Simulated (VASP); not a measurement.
Here is a VASP 6.6.1 calculation.

INCAR

```
PREC     = Accurate       # precision mode
ENCUT    = 520            # plane-wave cutoff, eV
EDIFF    = 1E-6           # SCF threshold, eV
ISMEAR   = -1             # smearing method
SIGMA    = 0.05           # smearing width, eV
LREAL    = F              # projectors in reciprocal space
LASPH    = T              # aspherical terms in the spheres
NELM     = 100            # most SCF steps
ALGO     = Normal         # electronic algorithm
ISIF     = 2              # what is computed and relaxed
LWAVE    = F              # write WAVECAR
LCHARG   = F              # write CHGCAR
GGA      = PS             # functional
NBANDS   = 35             # bands
```

Contents of KPOINTS:

```
Automatic mesh
0
Gamma
  9 9 2
```

The input POSCAR:

```
Te2Mo
1.0
    3.4463798477      0.0000000000      0.0000000000
   -1.7231899238      2.9846524992      0.0000000000
    0.0000000000      0.0000000000     13.6883444487
Te Mo
4 2
Direct
    0.6666666667      0.3333333333      0.3790000000
    0.3333333333      0.6666666667      0.8790000000
    0.6666666667      0.3333333333      0.1210000000
    0.3333333333      0.6666666667      0.6210000000
    0.6666666667      0.3333333333      0.7500000000
    0.3333333333      0.6666666667      0.2500000000
```

Potentials or basis: VASP PAW PBE potentials, release 64 (Te, Mo_sv).

Command:

```sh
$ cat potpaw_PBE.64/Te/POTCAR potpaw_PBE.64/Mo_sv/POTCAR > POTCAR
$ mpirun -np 1 vasp_std > vasp.out
```

What does it give for the largest force?

0.876 eV/Å.

Predict the band gap on the k mesh.

0.71 eV (least direct gap 1.13 eV).

What does it give for the pressure?

6.2 GPa.

Stress tensor (GPa, compression positive):
```
5.32 0.00 0.00
0.00 5.32 0.00
0.00 0.00 7.86
```

Caveat: the cell stands under pressure; the PAW data sets were made with another functional, which shifts forces and pressure a little; spin-orbit coupling is left out, which moves the levels of the heavy elements; this functional lacks dispersion, which binds layers or chains, so the pressure and a relaxed spacing across them are unreliable. A k mesh can miss the band edges.

Cost: the PBEsol single point behind this (6 atoms in its input) took 77 s on one MPI rank of Intel Xeon 6975P-C (Granite Rapids). The host was shared with other jobs, which can slow a run.
